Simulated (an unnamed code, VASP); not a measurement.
## One calculation of Mo, two programs

```xyz
1
Lattice="-1.5647 1.5647 1.5647 1.5647 -1.5647 1.5647 1.5647 1.5647 -1.5647" Properties=species:S:1:pos:R:3 pbc="T T T"
Mo    0.0000    0.0000    0.0000
```

Alike in both runs: functional PBEsol; k mesh 18 × 18 × 18; occupations gaussian, width 0.1 eV; no spin polarisation.

The unnamed code relaxed the structure, and its values are those at the end. VASP's run is a single point on that final structure, the one shown.

```csv
,VASP,unnamed code
version,VASP 6.6.1,unnamed code
potentials or method,"VASP PAW PBE potentials, release 64 (Mo_sv)","scalar-relativistic, plane waves, PAW"
plane-wave cutoff (eV),500,420
valence electrons in the cell,14,14
```

VASP gave:

* gap on the k mesh at the Fermi level (eV): none
* pressure (GPa): 0.5

**Question.** Which values does the unnamed code return?

**Answer.** gap on the k mesh at the Fermi level (eV): none; pressure (GPa): 0.0.

VASP's potentials were made for PBE, not for PBEsol, and the unnamed code warns of the same on its side. A gap of «none» marks a metal or a gap that the smearing closes. With one functional, cell and mesh, what is left measures potentials, basis and numerics.

How long it took:

|  | unnamed code | VASP |
| --- | --- | --- |
| wall time | 2.8 s | not given |
| run on | 8 threads | 1 core |
| processor | Arm Neoverse N1 | Intel Xeon Platinum 8375C (Ice Lake) |
| launch command | `dft run input.yaml --threads 8 --pin off --max-ram 24576MiB --backend cpu --events-out ev --progress --plain --runs-dir out` | `mpirun -np 1 vasp_std > vasp.out` |

Each run was timed once on a shared host, so it is rough. The unnamed code's time covers its whole relaxation, of 4 steps. The unnamed code was a development build.
